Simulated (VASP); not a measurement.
# Bi (R-3m) in VASP: single point with PBEsol

Aim: the single point of Bi with PBEsol.

Everything below comes from runs of VASP 6.6.1. Logs are shortened: lines on timing, memory, paths and dates and some standing lists are left out, and cuts for length are marked.

### 1 The cell of the first run

The structure is trigonal, space group R-3m (No. 166). Conventional cell: a = 4.518 Å, b = 4.518 Å, c = 11.792 Å, α = 90.00°, β = 90.00°, γ = 120.00°. Within 4.0 Å of Bi (site symmetry 3m) lie 6 Bi at 3.06 to 3.49 Å.

### 2 Single point, PBEsol

Contents of INCAR:

```
SYSTEM = Bi
PREC     = Accurate       ! precision mode
ENCUT    = 500            ! plane-wave cutoff, eV
EDIFF    = 1E-6           ! SCF threshold, eV
ISMEAR   = -1             ! smearing method
SIGMA    = 0.05           ! smearing width, eV
LREAL    = .False.        ! projectors in reciprocal space
LASPH    = .True.         ! aspherical terms in the spheres
NELM     = 120            ! most SCF steps
ALGO     = Normal         ! electronic algorithm
ISIF     = 2              ! what is computed and relaxed
LWAVE    = .False.        ! write WAVECAR
LCHARG   = .True.         ! write CHGCAR
GGA      = PS             ! functional
LELF     = .True.         ! ELF
LVHAR    = .True.       
NBANDS   = 22             ! bands
GGA_COMPAT= .False.
```

Contents of KPOINTS:

```
Automatic mesh
0
Gamma
  6 6 6
  0 0 0
```

Contents of POSCAR:

```
Bi
1.0
    2.2589329343      1.3041957040      3.9305307750
   -2.2589329343      1.3041957040      3.9305307750
    0.0000000000     -2.6083909090      3.9305309406
Bi
2
Direct
    0.2348005032      0.2348005032      0.2348005032
    0.7651994968      0.7651994968      0.7651994968
```

Potentials or basis: VASP PAW PBE potentials, release 64 (Bi_d).

Launch:

```
> cat potpaw_PBE.64/Bi_d/POTCAR > POTCAR
> mpirun -np 1 vasp_std > vasp.out
```

OUTCAR:

```text
SYSTEM = Bi
   PREC = Accurate
   ENCUT = 500
   EDIFF = 1E-6
   ISMEAR = -1
   LREAL = .False.
   LASPH = .True.
   NELM = 120
   ISIF = 2
   GGA = PS

 ion  position               nearest neighbor table
   1  0.235  0.235  0.235-   2 3.06   2 3.06   2 3.06   2 3.49   2 3.49   2 3.49
   2  0.765  0.765  0.765-   1 3.06   1 3.06   1 3.06   1 3.49   1 3.49   1 3.49

  LATTYP: Found a trigonal (rhomboedric) cell.
 ALAT       =     4.7172848768
 COS(alpha) =     0.5413805575

  Lattice vectors:

 A1 = (   2.2589329343,   1.3041957040,   3.9305307750)
 A2 = (  -2.2589329343,   1.3041957040,   3.9305307750)
 A3 = (   0.0000000000,  -2.6083909090,   3.9305309406)

Analysis of symmetry for initial positions (statically):
=====================================================================
 Subroutine PRICEL returns:
 Original cell was already a primitive cell.

 Routine SETGRP: Setting up the symmetry group for a
 trigonal (rhombohedral) supercell.

 Subroutine GETGRP returns: Found 12 space group operations
 (whereof 12 operations were pure point group operations)
 out of a pool of 12 trial point group operations.

The static configuration has the point symmetry D_3d.

Analysis of symmetry for dynamics (positions and initial velocities):
=====================================================================
 Subroutine PRICEL returns:
 Original cell was already a primitive cell.

 Routine SETGRP: Setting up the symmetry group for a
 trigonal (rhombohedral) supercell.

 Subroutine GETGRP returns: Found 12 space group operations
 (whereof 12 operations were pure point group operations)
 out of a pool of 12 trial point group operations.

The dynamic configuration has the point symmetry D_3d.

 Subroutine INISYM returns: Found 12 space group operations
 (whereof 12 operations are pure point group operations),
 and found     1 'primitive' translations

----------------------------------------------------------------------------------------

                                     Primitive cell

  volume of cell :      69.4782

  direct lattice vectors                    reciprocal lattice vectors
     2.258932934  1.304195704  3.930530775     0.221343446  0.127792702  0.084806182
    -2.258932934  1.304195704  3.930530775    -0.221343446  0.127792702  0.084806182
     0.000000000 -2.608390909  3.930530941     0.000000000 -0.255585393  0.084806198

  length of vectors
     4.717284877  4.717284877  4.717284877     0.269287921  0.269287921  0.269287921
[... 78 lines left out ...]
   LASPH  =      T    aspherical Exc in radial PAW
   ENCUT  =  500.0 eV  36.75 Ry    6.06 a.u.   8.60  8.60  8.60*2*pi/ulx,y,z
   NELM   =    120;   NELMIN=  2; NELMDL= -5     # of ELM steps
   EDIFF  = 0.1E-05   stopping-criterion for ELM
   LREAL  =      F    real-space projection
   EDIFFG = 0.1E-04   stopping-criterion for IOM
   NSW    =      0    number of steps for IOM
   IBRION =     -1    ionic relax: 0-MD 1-quasi-New 2-CG
   NFREE  =      0    steps in history (QN), initial steepest desc. (CG)
   ISIF   =      2    stress and relaxation
   ISYM   =      2    0-nonsym 1-usesym 2-fastsym
   POTIM  = 0.5000    time-step for ionic-motion
   TEBEG  =    0.0;   TEEND  =   0.0 temperature during run
   PSTRESS=    0.0 pullay stress
   NELECT =      30.0000    total number of electrons
   NUPDOWN=      -1.0000    fix difference up-down
   EMIN   =  10.00;   EMAX   =-10.00  energy-range for DOS
   EFERMI =   0.00;   METHOD = LEGACY
   ISMEAR =    -1;   SIGMA  =   0.05  broadening in eV -4-tet -1-fermi 0-gaus
   EFERMI_NEDOS =   21; number of points for ismear=-14 and -15
   IALGO  =     38    algorithm
   IMIX   =      4    mixing-type and parameters
     AMIX     =   0.40;   BMIX     =  1.00
     AMIX_MAG =   1.60;   BMIX_MAG =  1.00
  volume/ion in A,a.u.               =      34.74       234.43
  Fermi-wavevector in a.u.,A,eV,Ry     =   1.237369  2.338288 20.831621  1.531081
  Thomas-Fermi vector in A             =   2.371939
   LORBIT       =      0    0 simple, 1 ext, 2 COOP (PROOUT), +10 PAW based schemes
   GGA     = PS    functional components
   LHFCALC =     F    Hartree Fock is set to
   AEXX    =    0.0000 exact exchange contribution
   IVDW    =     0    specifies the selected vdW correction
   LEPSILON=     F    determine dielectric tensor
   LRPA    =     F    only Hartree local field effects (RPA)
 non-spin polarized calculation
  energy-cutoff  :      500.00
  volume of cell :       69.48
 maximum number of plane-waves:      1782
 NGX is ok and might be reduce to    36

 number of electron      30.0000003 magnetization

 Free energy of the ion-electron system (eV)
  ---------------------------------------------------
  ext. energy  EPLUGINS =         0.00000000
  ---------------------------------------------------
  free energy    TOTEN  =        -8.62648036 eV

  energy without entropy =       -8.62313211  energy(sigma->0) =       -8.62480623

 E-fermi :   6.2553     XC(G=0):  -9.7613

 val. band max:        6.2206134696   @ k =  -0.3333   0.5000   0.3333
 cond. band min:       6.7650485839   @ k =   0.5000  -0.0000   0.0000
 fundamental gap:      0.5444351143
 Fermi energy:         6.2552618100

 k-point     1 :       0.0000    0.0000    0.0000
  band No.  band energies     occupation
      1     -16.5600      2.00000
      2     -16.5600      2.00000
      3     -16.4025      2.00000
      4     -16.4025      2.00000
      5     -16.3889      2.00000
      6     -16.2108      2.00000
[... 589 lines left out ...]
     21      16.3229      0.00000
     22      16.6585      0.00000

 [... further k-points ...]

------------------------ aborting loop because EDIFF is reached ----------------------------------------

  FORCE on cell =-STRESS in cart. coord.  units (eV):
  Direction    XX          YY          ZZ          XY          YZ          ZX
  --------------------------------------------------------------------------------------
  -------------------------------------------------------------------------------------
  Total       -0.0204977     -0.0204977     -0.0431760      0.0000000     -0.0000000     -0.0000000
  in kB       -0.4726803     -0.4726803     -0.9956457      0.0000000     -0.0000000     -0.0000000
  external PRESSURE =      -0.6470021 kB  Pullay stress =       0.0000000 kB

 VOLUME and BASIS-vectors are now :
 -----------------------------------------------------------------------------
  energy-cutoff  :      500.00
  volume of cell :       69.48
      direct lattice vectors                 reciprocal lattice vectors
     2.258932934  1.304195704  3.930530775     0.221343446  0.127792702  0.084806182
    -2.258932934  1.304195704  3.930530775    -0.221343446  0.127792702  0.084806182
     0.000000000 -2.608390909  3.930530941     0.000000000 -0.255585393  0.084806198

 POSITION                                       TOTAL-FORCE (eV/Angst)
 -----------------------------------------------------------------------------------
      0.00000      0.00000      2.76867         0.000000      0.000000      0.007447
      0.00000      0.00000      9.02292         0.000000     -0.000000     -0.007447
 -----------------------------------------------------------------------------------
    total drift:                                0.000000     -0.000000      0.000000

  FREE ENERGIE OF THE ION-ELECTRON SYSTEM (eV)
  ---------------------------------------------------
  free  energy   TOTEN  =        -8.6264803573 eV

  energy  without entropy=       -8.6231321107  energy(sigma->0) =       -8.62480623
```

OSZICAR:

```text
N       E                     dE             d eps       ncg     rms          rms(c)
DAV:   1     0.302132188190E+03    0.30213E+03   -0.15920E+04  1408   0.161E+03
DAV:   2     0.169041319757E+02   -0.28523E+03   -0.27874E+03  1444   0.429E+02
DAV:   3    -0.775747931447E+01   -0.24662E+02   -0.24393E+02  1672   0.141E+02
DAV:   4    -0.860832949653E+01   -0.85085E+00   -0.85045E+00  1788   0.289E+01
DAV:   5    -0.864402914420E+01   -0.35700E-01   -0.35699E-01  2002   0.517E+00    0.108E+00
DAV:   6    -0.863147670655E+01    0.12552E-01   -0.20588E-02  1852   0.161E+00    0.627E-01
DAV:   7    -0.862647902551E+01    0.49977E-02   -0.13875E-02  1786   0.131E+00    0.119E-01
DAV:   8    -0.862646995192E+01    0.90736E-05   -0.16268E-03  1614   0.460E-01    0.200E-02
DAV:   9    -0.862648146997E+01   -0.11518E-04   -0.70480E-05  2080   0.623E-02    0.984E-03
DAV:  10    -0.862648019901E+01    0.12710E-05   -0.43615E-06  1410   0.205E-02    0.228E-03
DAV:  11    -0.862648035733E+01   -0.15832E-06   -0.45138E-07  1046   0.717E-03
   1 F= -.86264804E+01 E0= -.86248062E+01  d E =-.334825E-02
```

It took 42 s on 1 thread of Intel Xeon 8481C, shared host; peak memory 0.21 GiB.

What came out:

* Free energy: -8.6265 eV
* Pressure: -0.1 GPa
* Largest force: 0.007 eV/Å
* Band gap on the k mesh: zero (bands 15 and 16 overlap by 0.18 eV)

Forces on the atoms (eV/Å):
```
Bi   0.000  0.000  0.007
Bi   0.000  0.000 -0.007
```

Caveat: the PAW data sets were made with another functional, which shifts forces and pressure a little; spin-orbit coupling is left out, which moves the levels of the heavy elements.

The gap in the log of VASP goes by the Fermi energy; the results here count the filled bands.